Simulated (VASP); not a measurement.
**Sr2ZrWO6 (a cell with a defect): single point with PBEsol+D3(BJ)**

The system is Sr2ZrWO6 (a cell with a defect).

```
CELL_PARAMETERS angstrom
8.26000 0.00000 0.00000
0.00000 4.13000 0.00000
0.00000 0.00000 4.13000
ATOMIC_POSITIONS crystal
Sr 0.98847 0.97830 0.96473
Sr 0.50382 0.99589 0.01560
W 0.24855 0.48241 0.51070
Zr 0.74847 0.47845 0.53256
O 0.24711 0.50252 0.00962
O 0.75131 0.52073 0.99843
O 0.99921 0.51105 0.47542
O 0.50085 0.49937 0.49435
O 0.25977 0.01477 0.50740
O 0.73997 0.99302 0.48248
```

| Property | Result |
| --- | --- |
| Program | VASP 6.6.1 |
| Task | single point |
| Functional | PBEsol |
| Dispersion | D3(BJ) |
| Potentials or basis | VASP PAW PBE potentials, release 64 (Sr_sv, W_sv, Zr_sv, O) |
| Cutoff | 520 eV |
| k mesh | 2 × 2 × 2, shifted |
| Occupations | fermi-dirac, width 0.05 eV |
| Spin | no spin polarisation |
| Dipole correction | no |
| Charge | 2 |
| Further INCAR settings | ALGO = Normal; EDIFF = 1e-06; NBANDS = 52; NELECT = 80.0 |

The largest force is 5.795 eV/Å and the dispersion energy per atom is -0.231 eV.

Forces in eV/Å, atoms in the order of the input:
```
Sr  -1.144 -0.090  0.702
Sr   1.283 -0.214  0.179
W    0.796 -0.199 -0.536
Zr  -0.257  1.122 -2.687
O    0.066 -0.344 -0.704
O    0.081 -0.637  1.135
O    5.385 -0.183  0.753
O   -5.792  0.060  0.185
O   -0.790  0.585  0.222
O    0.371 -0.099  0.752
```

Levels at points of the mesh, in eV from the Fermi level:
```csv
k point,band 36,band 37,band 38,band 39,band 40,band 41,band 42,band 43,band 44,band 45
"(0.25, 0.25, 0.25)",-1.95,-1.46,-1.36,-1.13,-0.47,0.47,0.79,0.93,4.32,4.49
```

Run time: 48 s on 1 thread of Intel(R) Xeon(R) Processor (Emerald Rapids), with other jobs on the host, peak memory 0.26 GiB.

Caveat: the k points lie up to 0.76 Å⁻¹ apart; the cell carries a net charge on a neutralising background, which shifts energy and pressure; the cell is charged against a uniform background, so pressure and absolute levels hang on convention; three body term missing; the PAW data sets were made with another functional, which shifts forces and pressure a little; spin-orbit coupling is left out, which moves the levels of the heavy elements.
